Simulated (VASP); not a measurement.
Crystal: SnO.

```
CELL_PARAMETERS angstrom
3.13193 0.00000 0.00000
0.00000 3.13193 0.00000
0.00000 0.00000 3.13193
ATOMIC_POSITIONS crystal
Sn 0.00000 0.00000 0.00000
O 0.50000 0.50000 0.50000
```

Program: VASP 6.6.1. Alike in all runs: task single point; potentials or basis VASP PAW PBE potentials, release 64 (Sn_d, O); no spin polarisation; cell as given; k mesh 5 × 5 × 5.

**Question.** Order these runs on this cell by their pressure, lowest first.
A. level PBE-based screened hybrid with 40 % exact exchange; cutoff (eV) 520; smearing fermi-dirac 0.05 eV; grid for exact exchange (PRECFOCK) Normal; share of exact exchange 0.4; screening parameter 0.2 1/Å
B. level PBE; cutoff (eV) 600; smearing fermi-dirac 0.03 eV
C. level PBE-based screened hybrid with 25 % exact exchange; cutoff (eV) 520; smearing fermi-dirac 0.05 eV; grid for exact exchange (PRECFOCK) Normal; share of exact exchange 0.25; screening parameter 0.4 1/Å

**Answer.** A (-5.8 GPa), C (-3.1 GPa), B (0.1 GPa).

Caveats: the cell stands under tension (at least some runs); the PAW data sets were made with another functional, which shifts forces and pressure a little (at least some runs).

Run times: 3 timed runs behind this (inputs of 2 atoms) took 11 s to 4.9 min of wall time each, on one MPI rank of Intel Xeon 6975P-C (Granite Rapids) or Intel Xeon 8481C. Of these: PBE single point, 11 s. Launch command: `mpirun -np 1 vasp_std > vasp.out`. The hosts were shared with other jobs, which can slow a run.
